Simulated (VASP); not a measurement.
# Mn (R-3) in VASP: single point with PBE

Aim: the single point of Mn with PBE.

Program: VASP 6.6.1. These are calculated values, not measurements. Logs are shortened: lines on timing, memory, paths and dates and some standing lists are left out, and cuts for length are marked.

## Step 1: The cell of the first run

Symmetry: R-3, No. 148, trigonal system. Conventional cell: a = 9.633 Å, b = 9.633 Å, c = 2.570 Å, α = 90.00°, β = 90.00°, γ = 120.00°. Within 3.1 Å of Mn (site symmetry 1) lie 11 Mn at 2.33 to 2.79 Å.

## Step 2: Single point, PBE

INCAR

```
SYSTEM = Mn
PREC = Accurate
ENCUT = 520
EDIFF = 1E-7
ISMEAR = 0
SIGMA = 0.1
LREAL = .False.
LASPH = .True.
NELM = 80
ALGO = Fast
ISIF = 2
LWAVE = .False.
LCHARG = .True.
GGA = PE
LVHAR = .True.
NBANDS = 48
KPAR = 4
```

KPOINTS

```
regular mesh
0
Gamma
  15 15 15
  0 0 0
```

POSCAR

```
Mn
1.0
    4.8165766074      2.7808518008      0.8565045041
   -4.8165766074      2.7808518008      0.8565045041
    0.0000000000     -5.5617036017      0.8565045039
Mn
6
Direct
    0.4585675204      0.2268137418      0.0539215995
    0.0539215995      0.4585675204      0.2268137418
    0.2268137418      0.0539215995      0.4585675204
    0.5414324796      0.7731862582      0.9460784005
    0.9460784005      0.5414324796      0.7731862582
    0.7731862582      0.9460784005      0.5414324796
```

Potentials or basis: VASP PAW PBE potentials, release 64 (Mn_pv).

The run is started by

```
$ cat potpaw_PBE.64/Mn_pv/POTCAR > POTCAR
$ mpirun -np 4 vasp_std > vasp.out
```

OUTCAR:

```text
SYSTEM = Mn
   PREC = Accurate
   ENCUT = 520
   EDIFF = 1E-7
   ISMEAR = 0
   LREAL = .False.
   LASPH = .True.
   NELM = 80
   ISIF = 2
   GGA = PE

 ion  position               nearest neighbor table
   1  0.459  0.227  0.054-   5 2.33   6 2.33   6 2.35   5 2.35   2 2.36   3 2.36   4 2.65   3 2.79
                             2 2.79
   2  0.054  0.459  0.227-   4 2.33   6 2.33   6 2.35   4 2.35   1 2.36   3 2.36   5 2.65   3 2.79
                             1 2.79
   3  0.227  0.054  0.459-   4 2.33   5 2.33   5 2.35   4 2.35   2 2.36   1 2.36   6 2.65   1 2.79
                             2 2.79
   4  0.541  0.773  0.946-   2 2.33   3 2.33   3 2.35   2 2.35   5 2.36   6 2.36   1 2.65   6 2.79
                             5 2.79
   5  0.946  0.541  0.773-   1 2.33   3 2.33   3 2.35   1 2.35   4 2.36   6 2.36   2 2.65   6 2.79
                             4 2.79
   6  0.773  0.946  0.541-   1 2.33   2 2.33   2 2.35   1 2.35   5 2.36   4 2.36   3 2.65   4 2.79
                             5 2.79

  LATTYP: Found a trigonal (rhomboedric) cell.
 ALAT       =     5.6272681577
 COS(alpha) =    -0.4652499576

  Lattice vectors:

 A1 = (   4.8165766074,   2.7808518008,   0.8565045041)
 A2 = (  -4.8165766074,   2.7808518008,   0.8565045041)
 A3 = (   0.0000000000,  -5.5617036017,   0.8565045039)

Analysis of symmetry for initial positions (statically):
=====================================================================
 Subroutine PRICEL returns:
 Original cell was already a primitive cell.

 Routine SETGRP: Setting up the symmetry group for a
 trigonal (rhombohedral) supercell.

 Subroutine GETGRP returns: Found  6 space group operations
 (whereof  6 operations were pure point group operations)
 out of a pool of 12 trial point group operations.

The static configuration has the point symmetry S_6 .

Analysis of symmetry for dynamics (positions and initial velocities):
=====================================================================
 Subroutine PRICEL returns:
 Original cell was already a primitive cell.

 Routine SETGRP: Setting up the symmetry group for a
 trigonal (rhombohedral) supercell.

 Subroutine GETGRP returns: Found  6 space group operations
 (whereof  6 operations were pure point group operations)
 out of a pool of 12 trial point group operations.

The dynamic configuration has the point symmetry S_6 .

 Subroutine INISYM returns: Found  6 space group operations
 (whereof  6 operations are pure point group operations),
 and found     1 'primitive' translations

----------------------------------------------------------------------------------------

                                     Primitive cell

  volume of cell :      68.8331

  direct lattice vectors                    reciprocal lattice vectors
     4.816576607  2.780851801  0.856504504     0.103808169  0.059933674  0.389178728
    -4.816576607  2.780851801  0.856504504    -0.103808169  0.059933674  0.389178728
     0.000000000 -5.561703602  0.856504504     0.000000000 -0.119867349  0.389178728

  length of vectors
     5.627268158  5.627268158  5.627268158     0.407220166  0.407220166  0.407220166

  position of ions in fractional coordinates (direct lattice)
     0.458567520  0.226813742  0.053921600
     0.053921600  0.458567520  0.226813742
     0.226813742  0.053921600  0.458567520
     0.541432480  0.773186258  0.946078400
     0.946078400  0.541432480  0.773186258
     0.773186258  0.946078400  0.541432480

  ion indices of the primitive-cell ions
   primitive index   ion index
                 1           1
                 2           2
                 3           3
                 4           4
                 5           5
                 6           6

----------------------------------------------------------------------------------------

 KPOINTS: regular mesh

Automatic generation of k-mesh.
 Grid dimensions read from file:
 generate k-points for:   15   15   15

 Generating k-lattice:

  Cartesian coordinates                     Fractional coordinates (reciprocal lattice)
     0.006920545  0.003995578  0.025945249     0.066666667  0.000000000 -0.000000000
    -0.006920545  0.003995578  0.025945249     0.000000000  0.066666667 -0.000000000
     0.000000000 -0.007991157  0.025945249     0.000000000  0.000000000  0.066666667

  Length of vectors
     0.027148011  0.027148011  0.027148011

  Shift w.r.t. Gamma in fractional coordinates (k-lattice)
     0.000000000  0.000000000  0.000000000

 Subroutine IBZKPT returns following result:
 ===========================================

 Found    568 irreducible k-points:

 Following reciprocal coordinates:
            Coordinates               Weight
  0.000000  0.000000  0.000000      1.000000
  0.066667  0.000000  0.000000      6.000000
  0.133333  0.000000  0.000000      6.000000
  0.200000 -0.000000  0.000000      6.000000
  0.266667  0.000000  0.000000      6.000000
  0.333333 -0.000000  0.000000      6.000000
[... 16 lines left out ...]
  0.466667 -0.000000 -0.066667      6.000000
 -0.400000  0.066667 -0.000000      6.000000
 [... further k-points ...]
   k-points           NKPTS =    568   k-points in BZ     NKDIM =    568   number of bands    NBANDS=     48
   number of dos      NEDOS =    301   number of ions     NIONS =      6
   total plane-waves  NPLWV =  74088
   dimension x,y,z NGX =    42 NGY =   42 NGZ =   42
   dimension x,y,z NGXF=    84 NGYF=   84 NGZF=   84
   ions per type =               6
   NGX,Y,Z   is equivalent  to a cutoff of  12.41, 12.41, 12.41 a.u.
   NGXF,Y,Z  is equivalent  to a cutoff of  24.82, 24.82, 24.82 a.u.
 SYSTEM =  Mn
   PREC   = accura    normal or accurate (medium, high low for compatibility)
   ISTART =      0    job   : 0-new  1-cont  2-samecut
   ICHARG =      2    charge: 1-file 2-atom 10-const
   ISPIN  =      1    spin polarized calculation?
   LNONCOLLINEAR =      F non collinear calculations
   LSORBIT =      F    spin-orbit coupling
   LASPH  =      T    aspherical Exc in radial PAW
   ENCUT  =  520.0 eV  38.22 Ry    6.18 a.u.  10.46 10.46 10.46*2*pi/ulx,y,z
   NELM   =     80;   NELMIN=  2; NELMDL= -5     # of ELM steps
   EDIFF  = 0.1E-06   stopping-criterion for ELM
   LREAL  =      F    real-space projection
   EDIFFG = 0.1E-05   stopping-criterion for IOM
   NSW    =      0    number of steps for IOM
   IBRION =     -1    ionic relax: 0-MD 1-quasi-New 2-CG
   NFREE  =      0    steps in history (QN), initial steepest desc. (CG)
   ISIF   =      2    stress and relaxation
   ISYM   =      2    0-nonsym 1-usesym 2-fastsym
   POTIM  = 0.5000    time-step for ionic-motion
   TEBEG  =    0.0;   TEEND  =   0.0 temperature during run
   PSTRESS=    0.0 pullay stress
   NELECT =      78.0000    total number of electrons
   NUPDOWN=      -1.0000    fix difference up-down
   EMIN   =  10.00;   EMAX   =-10.00  energy-range for DOS
   EFERMI =   0.00;   METHOD = LEGACY
   ISMEAR =     0;   SIGMA  =   0.10  broadening in eV -4-tet -1-fermi 0-gaus
   EFERMI_NEDOS =   21; number of points for ismear=-14 and -15
   IALGO  =     68    algorithm
   IMIX   =      4    mixing-type and parameters
     AMIX     =   0.40;   BMIX     =  1.00
     AMIX_MAG =   1.60;   BMIX_MAG =  1.00
  volume/ion in A,a.u.               =      11.47        77.42
  Fermi-wavevector in a.u.,A,eV,Ry     =   1.706766  3.225320 39.634450  2.913050
  Thomas-Fermi vector in A             =   2.785742
   LORBIT       =      0    0 simple, 1 ext, 2 COOP (PROOUT), +10 PAW based schemes
   GGA     = PE    functional components
   LHFCALC =     F    Hartree Fock is set to
   AEXX    =    0.0000 exact exchange contribution
   IVDW    =     0    specifies the selected vdW correction
   LEPSILON=     F    determine dielectric tensor
   LRPA    =     F    only Hartree local field effects (RPA)
 non-spin polarized calculation
 RMM-DIIS sequential band-by-band and
 Gauss-broadening in eV      SIGMA  =   0.10
  energy-cutoff  :      520.00
  volume of cell :       68.83
 maximum number of plane-waves:      1877
 NGX is ok and might be reduce to    42
   NGX = 21   NGY = 21   NGZ = 21

 number of electron      78.0000029 magnetization

 Free energy of the ion-electron system (eV)
  ---------------------------------------------------
  ext. energy  EPLUGINS =         0.00000000
  ---------------------------------------------------
  free energy    TOTEN  =       -51.78706557 eV

  energy without entropy =      -51.74109670  energy(sigma->0) =      -51.76408113

 E-fermi :   9.7085     XC(G=0): -13.5294

 val. band max:        9.7077295788   @ k =   0.3333   0.3333   0.1333
 cond. band min:       9.7090033810   @ k =  -0.4000   0.4000   0.3333
 fundamental gap:      0.0012738022
 Fermi energy:         9.7085102358

 k-point     1 :       0.0000    0.0000    0.0000
  band No.  band energies     occupation
      1     -38.7486      2.00000
      2     -38.5904      2.00000
      3     -38.5904      2.00000
      4     -38.5903      2.00000
      5     -38.5005      2.00000
      6     -38.5005      2.00000
[... 40 lines left out ...]
     47      10.8060      0.00000
     48      11.2896      0.00000

 k-point     2 :       0.0667    0.0000    0.0000
  band No.  band energies     occupation
      1     -38.7408      2.00000
      2     -38.6087      2.00000
      3     -38.6008      2.00000
      4     -38.5745      2.00000
      5     -38.5062      2.00000
      6     -38.4918      2.00000
[... 40 lines left out ...]
     47      10.8774      0.00000
     48      11.3813      0.00000

 k-point     3 :       0.1333    0.0000    0.0000
  band No.  band energies     occupation
      1     -38.7182      2.00000
      2     -38.6297      2.00000
      3     -38.6187      2.00000
      4     -38.5697      2.00000
      5     -38.5231      2.00000
      6     -38.4797      2.00000
[... 1060 lines left out ...]
     47      11.2149      0.00000
     48      11.4628      0.00000

 k-point    24 :      -0.4000    0.0667   -0.0000
  band No.  band energies     occupation
      1     -38.6843      2.00000
      2     -38.6733      2.00000
      3     -38.6434      2.00000
      4     -38.6229      2.00000
      5     -38.5658      2.00000
      6     -38.5288      2.00000
[... 40 lines left out ...]
     47      11.1032      0.00000
     48      11.2601      0.00000

 [... further k-points ...]

------------------------ aborting loop because EDIFF is reached ----------------------------------------

  FORCE on cell =-STRESS in cart. coord.  units (eV):
  Direction    XX          YY          ZZ          XY          YZ          ZX
  --------------------------------------------------------------------------------------
  -------------------------------------------------------------------------------------
  Total       -0.0425169     -0.0425169      0.0208968      0.0000002     -0.0000000     -0.0000000
  in kB       -0.9896345     -0.9896345      0.4863989      0.0000042     -0.0000000     -0.0000000
  external PRESSURE =      -0.4976234 kB  Pullay stress =       0.0000000 kB

 VOLUME and BASIS-vectors are now :
 -----------------------------------------------------------------------------
  energy-cutoff  :      520.00
  volume of cell :       68.83
      direct lattice vectors                 reciprocal lattice vectors
     4.816576607  2.780851801  0.856504504     0.103808169  0.059933674  0.389178728
    -4.816576607  2.780851801  0.856504504    -0.103808169  0.059933674  0.389178728
     0.000000000 -5.561703602  0.856504504     0.000000000 -0.119867349  0.389178728

 POSITION                                       TOTAL-FORCE (eV/Angst)
 -----------------------------------------------------------------------------------
      1.11626      1.60605      0.63322         0.001661     -0.001418      0.001665
     -1.94901      0.16369      0.63322         0.000397      0.002148      0.001665
      0.83275     -1.76973      0.63322        -0.002058     -0.000730      0.001665
     -1.11626     -1.60605      1.93630        -0.001661      0.001418     -0.001665
      1.94901     -0.16369      1.93630        -0.000397     -0.002148     -0.001665
     -0.83275      1.76973      1.93630         0.002058      0.000730     -0.001665
 -----------------------------------------------------------------------------------
    total drift:                                0.000000      0.000000     -0.000000

  FREE ENERGIE OF THE ION-ELECTRON SYSTEM (eV)
  ---------------------------------------------------
  free  energy   TOTEN  =       -51.7870655718 eV

  energy  without entropy=      -51.7410966969  energy(sigma->0) =      -51.76408113
```

Wall time 30 min (4 MPI ranks of Oxide Virtual Turin-like, shared host); peak memory 1.2 GiB.

What came out:

```
Free energy            : -51.7871 eV
Pressure               : 0.0 GPa
Band gap on the k mesh : zero (bands 39 and 40 overlap by 0.93 eV)
```

Forces in eV/Å, atoms in the order of the input:
```
Mn   0.002 -0.001  0.002
Mn   0.000  0.002  0.002
Mn  -0.002 -0.001  0.002
Mn  -0.002  0.001 -0.002
Mn   0.000 -0.002 -0.002
Mn   0.002  0.001 -0.002
```

Levels at points of the mesh, in eV from the Fermi level:
```
           k point  band 36  band 37  band 38  band 39  band 40  band 41  band 42  band 43
(0.00, 0.00, 0.00)    -0.53    -0.52    -0.52    -0.48    -0.36    -0.21     0.23     0.23
```

Caveat: the run has no spin polarisation.
